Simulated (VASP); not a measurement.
# RbCl (Fm-3m) in VASP: further runs, part 2 of 3

VASP 6.6.1. Earlier steps stand in the parts before.

**3. Single point, PBEsol (volume scaled by 0.96)**

Contents of INCAR:

```
SYSTEM = RbCl
PREC     = Accurate       ! precision mode
ENCUT    = 500            ! plane-wave cutoff, eV
EDIFF    = 1E-6           ! SCF threshold, eV
ISMEAR   = -1             ! smearing method
SIGMA    = 0.05           ! smearing width, eV
LREAL    = .FALSE.        ! projectors in reciprocal space
LASPH    = .TRUE.         ! aspherical terms in the spheres
NELM     = 120            ! most SCF steps
ALGO     = Normal         ! electronic algorithm
ISIF     = 2              ! what is computed and relaxed
LWAVE    = .FALSE.        ! write WAVECAR
LCHARG   = .TRUE.         ! write CHGCAR
GGA      = PS             ! functional
LELF     = .TRUE.         ! ELF
LVHAR    = .TRUE.       
NBANDS   = 15             ! bands
GGA_COMPAT= .FALSE.
```

Contents of KPOINTS:

```
regular mesh
0
G
  7 7 7
  0 0 0
```

Contents of POSCAR:

```
RbCl
1.0
    0.0000000000      3.2297513325      3.2297513325
    3.2297513325      0.0000000000      3.2297513325
    3.2297513325      3.2297513325      0.0000000000
Rb Cl
1 1
Direct
    0.0000000000      0.0000000000      0.0000000000
    0.5000000000      0.5000000000      0.5000000000
```

Potentials or basis: VASP PAW PBE potentials, release 64 (Rb_sv, Cl).

Started as:

```bash
> cat potpaw_PBE.64/Rb_sv/POTCAR potpaw_PBE.64/Cl/POTCAR > POTCAR
> mpirun -np 1 vasp_std > vasp.out
```

OUTCAR:

```text
SYSTEM = RbCl
   PREC = Accurate
   ENCUT = 500
   EDIFF = 1E-6
   ISMEAR = -1
   LREAL = .FALSE.
   LASPH = .TRUE.
   NELM = 120
   ISIF = 2
   GGA = PS

 ion  position               nearest neighbor table
   1  0.000  0.000  0.000-   2 3.23   2 3.23   2 3.23   2 3.23   2 3.23   2 3.23
   2  0.500  0.500  0.500-   1 3.23   1 3.23   1 3.23   1 3.23   1 3.23   1 3.23

  LATTYP: Found a face centered cubic cell.
 ALAT       =     6.4595026650

  Lattice vectors:

 A1 = (   0.0000000000,   3.2297513325,   3.2297513325)
 A2 = (   3.2297513325,   0.0000000000,   3.2297513325)
 A3 = (   3.2297513325,   3.2297513325,   0.0000000000)

Analysis of symmetry for initial positions (statically):
=====================================================================
 Subroutine PRICEL returns:
 Original cell was already a primitive cell.

 Routine SETGRP: Setting up the symmetry group for a
 face centered cubic supercell.

 Subroutine GETGRP returns: Found 48 space group operations
 (whereof 48 operations were pure point group operations)
 out of a pool of 48 trial point group operations.

The static configuration has the point symmetry O_h .

Analysis of symmetry for dynamics (positions and initial velocities):
=====================================================================
 Subroutine PRICEL returns:
 Original cell was already a primitive cell.

 Routine SETGRP: Setting up the symmetry group for a
 face centered cubic supercell.

 Subroutine GETGRP returns: Found 48 space group operations
 (whereof 48 operations were pure point group operations)
 out of a pool of 48 trial point group operations.

The dynamic configuration has the point symmetry O_h .

 Subroutine INISYM returns: Found 48 space group operations
 (whereof 48 operations are pure point group operations),
 and found     1 'primitive' translations

----------------------------------------------------------------------------------------
[... 116 lines left out ...]
   IVDW    =     0    specifies the selected vdW correction
   LEPSILON=     F    determine dielectric tensor
   LRPA    =     F    only Hartree local field effects (RPA)
 non-spin polarized calculation
  energy-cutoff  :      500.00
  volume of cell :       67.38
 maximum number of plane-waves:      1729
 NGX is ok and might be reduce to    36
   NGX = 17   NGY = 17   NGZ = 17

 number of electron      15.9999999 magnetization

 Free energy of the ion-electron system (eV)
  ---------------------------------------------------
  ext. energy  EPLUGINS =         0.00000000
  ---------------------------------------------------
  free energy    TOTEN  =        -6.88797706 eV

  energy without entropy =       -6.88797706  energy(sigma->0) =       -6.88797706

 E-fermi :  -0.6196     XC(G=0):  -7.7673

 val. band max:       -1.7344431768   @ k =   0.0000   0.0000   0.0000
 cond. band min:       3.2752592168   @ k =   0.0000   0.0000   0.0000
 fundamental gap:      5.0097023937
 Fermi energy:        -0.6196233765

 k-point     1 :       0.0000    0.0000    0.0000
  band No.  band energies     occupation
      1     -25.4834      2.00000
      2     -13.7576      2.00000
      3      -9.5433      2.00000
      4      -9.5433      2.00000
      5      -9.5433      2.00000
      6      -1.7344      2.00000
      7      -1.7344      2.00000
      8      -1.7344      2.00000
      9       3.2753      0.00000
     10       6.1917      0.00000
     11       6.1917      0.00000
     12       6.1917      0.00000
     13       7.2141      0.00000
     14       7.2141      0.00000
[... 329 lines left out ...]
      2     -13.7527      2.00000
      3      -9.7860      2.00000
      4      -9.7163      2.00000
      5      -9.5338      2.00000
      6      -2.2647      2.00000
      7      -1.9950      2.00000
      8      -1.9942      2.00000
      9       5.5801      0.00000
     10       6.3104      0.00000
     11       7.7751      0.00000
     12       7.9151      0.00000
     13       9.7064      0.00000
     14       9.8619      0.00000
     15      10.9740      0.00000

------------------------ aborting loop because EDIFF is reached ----------------------------------------

  FORCE on cell =-STRESS in cart. coord.  units (eV):
  Direction    XX          YY          ZZ          XY          YZ          ZX
  --------------------------------------------------------------------------------------
  -------------------------------------------------------------------------------------
  Total        0.3056097      0.3056097      0.3056097      0.0000000      0.0000000     -0.0000000
  in kB        7.2667545      7.2667545      7.2667545      0.0000000      0.0000000     -0.0000000
  external PRESSURE =       7.2667545 kB  Pullay stress =       0.0000000 kB

 VOLUME and BASIS-vectors are now :
 -----------------------------------------------------------------------------
  energy-cutoff  :      500.00
  volume of cell :       67.38
      direct lattice vectors                 reciprocal lattice vectors
     0.000000000  3.229751332  3.229751332    -0.154810680  0.154810680  0.154810680
     3.229751332  0.000000000  3.229751332     0.154810680 -0.154810680  0.154810680
     3.229751332  3.229751332  0.000000000     0.154810680  0.154810680 -0.154810680

 POSITION                                       TOTAL-FORCE (eV/Angst)
 -----------------------------------------------------------------------------------
      0.00000      0.00000      0.00000         0.000000      0.000000      0.000000
      3.22975      3.22975      3.22975        -0.000000     -0.000000     -0.000000
 -----------------------------------------------------------------------------------
    total drift:                                0.000000      0.000000      0.000000

  FREE ENERGIE OF THE ION-ELECTRON SYSTEM (eV)
  ---------------------------------------------------
  free  energy   TOTEN  =        -6.8879770628 eV

  energy  without entropy=       -6.8879770628  energy(sigma->0) =       -6.88797706
```

OSZICAR:

```text
N       E                     dE             d eps       ncg     rms          rms(c)
DAV:   1     0.817640658751E+02    0.81764E+02   -0.69381E+03   600   0.916E+02
DAV:   2    -0.205924252021E+01   -0.83823E+02   -0.77109E+02   911   0.171E+02
DAV:   3    -0.706996555344E+01   -0.50107E+01   -0.49827E+01   782   0.424E+01
DAV:   4    -0.718290829972E+01   -0.11294E+00   -0.11292E+00   868   0.644E+00
DAV:   5    -0.718426431582E+01   -0.13560E-02   -0.13560E-02   826   0.566E-01    0.330E+00
DAV:   6    -0.689336288119E+01    0.29090E+00   -0.39723E-01   796   0.327E+00    0.248E+00
DAV:   7    -0.687563100662E+01    0.17732E-01   -0.94262E-02   796   0.172E+00    0.140E+00
DAV:   8    -0.688650578515E+01   -0.10875E-01   -0.13395E-02   777   0.724E-01    0.145E-01
DAV:   9    -0.688742910804E+01   -0.92332E-03   -0.11032E-03   803   0.180E-01    0.879E-02
DAV:  10    -0.688795183842E+01   -0.52273E-03   -0.49599E-04   663   0.129E-01    0.153E-02
DAV:  11    -0.688796866332E+01   -0.16825E-04   -0.22288E-05   804   0.289E-02    0.931E-03
DAV:  12    -0.688797696349E+01   -0.83002E-05   -0.15011E-05   656   0.221E-02    0.224E-03
DAV:  13    -0.688797706282E+01   -0.99326E-07   -0.24141E-07   657   0.347E-03
   1 F= -.68879771E+01 E0= -.68879771E+01  d E =-.438196E-10
```

Run time: 15 s. Hardware: 1 thread of AMD EPYC 9R45 (Zen 5), shared host; peak memory 0.17 GiB.

Results:

```
Free energy            : -6.8880 eV
Pressure               : 0.7 GPa
Band gap on the k mesh : 5.01 eV, direct
```

Levels at points of the mesh, in eV from the valence-band top:
```
           k point  band 5  band 6  band 7  band 8  band 9  band 10  band 11  band 12
(0.00, 0.00, 0.00)   -7.81    0.00    0.00    0.00    5.01     7.93     7.93     7.93
```

Caveat: the PAW data sets were made with another functional, which shifts forces and pressure a little.

**4. Single point, PBEsol (volume scaled by 0.98)**

Contents of INCAR:

```
SYSTEM = RbCl
  PREC = Accurate
  ENCUT = 500
  EDIFF = 1E-6
  ISMEAR = -1
  SIGMA = 0.05
  LREAL = .FALSE.
  LASPH = .TRUE.
  NELM = 120
  ALGO = Normal
  ISIF = 2
  LWAVE = .FALSE.
  LCHARG = .TRUE.
  GGA = PS
  LELF = .TRUE.
  LVHAR = .TRUE.
  NBANDS = 15
  GGA_COMPAT = .FALSE.
```

KPOINTS is that of step 3.

Contents of POSCAR:

```
RbCl
1.0
    0.0000000000      3.2520261836      3.2520261836
    3.2520261836      0.0000000000      3.2520261836
    3.2520261836      3.2520261836      0.0000000000
Rb Cl
1 1
Direct
    0.0000000000      0.0000000000      0.0000000000
    0.5000000000      0.5000000000      0.5000000000
```

Started as:

```bash
> cat potpaw_PBE.64/Rb_sv/POTCAR potpaw_PBE.64/Cl/POTCAR > POTCAR
> mpirun -np 1 vasp_std > vasp.out
```

It took 15 s on 1 thread of AMD EPYC 9R45 (Zen 5), shared host; peak memory 0.17 GiB.

The run converged. Its results:

| Item | Value |
| --- | --- |
| Free energy | -6.8929 eV |
| Pressure | 0.3 GPa |
| Band gap on the k mesh | 4.95 eV, direct |

Levels at points of the mesh, in eV from the valence-band top:
```csv
k point,band 4,band 5,band 6,band 7,band 8,band 9,band 10,band 11,band 12,band 13
"(0.00, 0.00, 0.00)",-7.85,-7.85,0.00,0.00,0.00,4.95,7.92,7.92,7.92,8.93
```

Caveat: the PAW data sets were made with another functional, which shifts forces and pressure a little.

**5. Single point, PBEsol (volume scaled by 1.02)**

Contents of INCAR:

```
ALGO     = Normal         # electronic algorithm
EDIFF    = 1E-6           # SCF threshold, eV
ENCUT    = 500            # plane-wave cutoff, eV
GGA      = PS             # functional
GGA_COMPAT= F            
ISIF     = 2              # what is computed and relaxed
ISMEAR   = -1             # smearing method
LASPH    = T              # aspherical terms in the spheres
LCHARG   = F              # write CHGCAR
LREAL    = F              # projectors in reciprocal space
LWAVE    = F              # write WAVECAR
NBANDS   = 15             # bands
NELM     = 120            # most SCF steps
PREC     = Accurate       # precision mode
SIGMA    = 0.05           # smearing width, eV
```

Contents of KPOINTS:

```
k-points
0
Gamma
  7 7 7
```

Contents of POSCAR:

```
RbCl
1.0
    0.0000000000      3.2956827511      3.2956827511
    3.2956827511      0.0000000000      3.2956827511
    3.2956827511      3.2956827511      0.0000000000
Rb Cl
1 1
Direct
    0.0000000000      0.0000000000      0.0000000000
    0.5000000000      0.5000000000      0.5000000000
```

Potentials or basis: VASP PAW PBE potentials, release 64 (Rb_sv, Cl).

Started as:

```bash
> cat potpaw_PBE.64/Rb_sv/POTCAR potpaw_PBE.64/Cl/POTCAR > POTCAR
> mpirun -np 1 vasp_std > vasp.out
```

OUTCAR:

```text
EDIFF = 1E-6
   ENCUT = 500
   GGA = PS
   ISIF = 2
   ISMEAR = -1
   LASPH = T
   LREAL = F
   NELM = 120
   PREC = Accurate

 ion  position               nearest neighbor table
   1  0.000  0.000  0.000-   2 3.30   2 3.30   2 3.30   2 3.30   2 3.30   2 3.30
   2  0.500  0.500  0.500-   1 3.30   1 3.30   1 3.30   1 3.30   1 3.30   1 3.30

  LATTYP: Found a face centered cubic cell.
 ALAT       =     6.5913655022

  Lattice vectors:
[... 539 lines left out ...]
     15      10.3589      0.00000

------------------------ aborting loop because EDIFF is reached ----------------------------------------

  FORCE on cell =-STRESS in cart. coord.  units (eV):
  Direction    XX          YY          ZZ          XY          YZ          ZX
  --------------------------------------------------------------------------------------
  -------------------------------------------------------------------------------------
  Total       -0.1498309     -0.1498309     -0.1498309      0.0000000      0.0000000     -0.0000000
  in kB       -3.3530955     -3.3530955     -3.3530955      0.0000000      0.0000000     -0.0000000
  external PRESSURE =      -3.3530955 kB  Pullay stress =       0.0000000 kB

 VOLUME and BASIS-vectors are now :
 -----------------------------------------------------------------------------
  energy-cutoff  :      500.00
  volume of cell :       71.59
      direct lattice vectors                 reciprocal lattice vectors
     0.000000000  3.295682751  3.295682751    -0.151713632  0.151713632  0.151713632
     3.295682751  0.000000000  3.295682751     0.151713632 -0.151713632  0.151713632
     3.295682751  3.295682751  0.000000000     0.151713632  0.151713632 -0.151713632

 POSITION                                       TOTAL-FORCE (eV/Angst)
 -----------------------------------------------------------------------------------
      0.00000      0.00000      0.00000        -0.000000     -0.000000      0.000000
      3.29568      3.29568      3.29568         0.000000      0.000000     -0.000000
 -----------------------------------------------------------------------------------
    total drift:                                0.000000      0.000000      0.000000

  FREE ENERGIE OF THE ION-ELECTRON SYSTEM (eV)
  ---------------------------------------------------
  free  energy   TOTEN  =        -6.8932739585 eV

  energy  without entropy=       -6.8932739584  energy(sigma->0) =       -6.89327396
```

OSZICAR:

```text
N       E                     dE             d eps       ncg     rms          rms(c)
DAV:   1     0.789227675170E+02    0.78923E+02   -0.65685E+03   600   0.892E+02
DAV:   2    -0.173593823666E+01   -0.80659E+02   -0.73673E+02   845   0.162E+02
DAV:   3    -0.707570466178E+01   -0.53398E+01   -0.53178E+01   804   0.436E+01
DAV:   4    -0.720183203678E+01   -0.12613E+00   -0.12611E+00   895   0.679E+00
DAV:   5    -0.720389253865E+01   -0.20605E-02   -0.20605E-02   834   0.676E-01    0.296E+00
DAV:   6    -0.689902620893E+01    0.30487E+00   -0.41912E-01   754   0.323E+00    0.221E+00
DAV:   7    -0.687963352145E+01    0.19393E-01   -0.94374E-02   810   0.168E+00    0.130E+00
DAV:   8    -0.689162448723E+01   -0.11991E-01   -0.15189E-02   721   0.760E-01    0.164E-01
DAV:   9    -0.689267309385E+01   -0.10486E-02   -0.13761E-03   803   0.195E-01    0.871E-02
DAV:  10    -0.689324321637E+01   -0.57012E-03   -0.52278E-04   628   0.133E-01    0.150E-02
DAV:  11    -0.689326762338E+01   -0.24407E-04   -0.33002E-05   789   0.351E-02    0.144E-02
DAV:  12    -0.689327408515E+01   -0.64618E-05   -0.21585E-05   656   0.237E-02    0.455E-03
DAV:  13    -0.689327395845E+01    0.12670E-06   -0.41947E-07   664   0.441E-03
   1 F= -.68932740E+01 E0= -.68932740E+01  d E =-.220701E-10
```

Run time: 14 s. Hardware: 1 thread of AMD EPYC 9R45 (Zen 5), shared host; peak memory 0.17 GiB.

What came out:

```
Free energy            : -6.8933 eV
Pressure               : -0.3 GPa
Band gap on the k mesh : 4.83 eV, direct
```

Caveat: the PAW data sets were made with another functional, which shifts forces and pressure a little.

(Continued in part 3 of 3.)
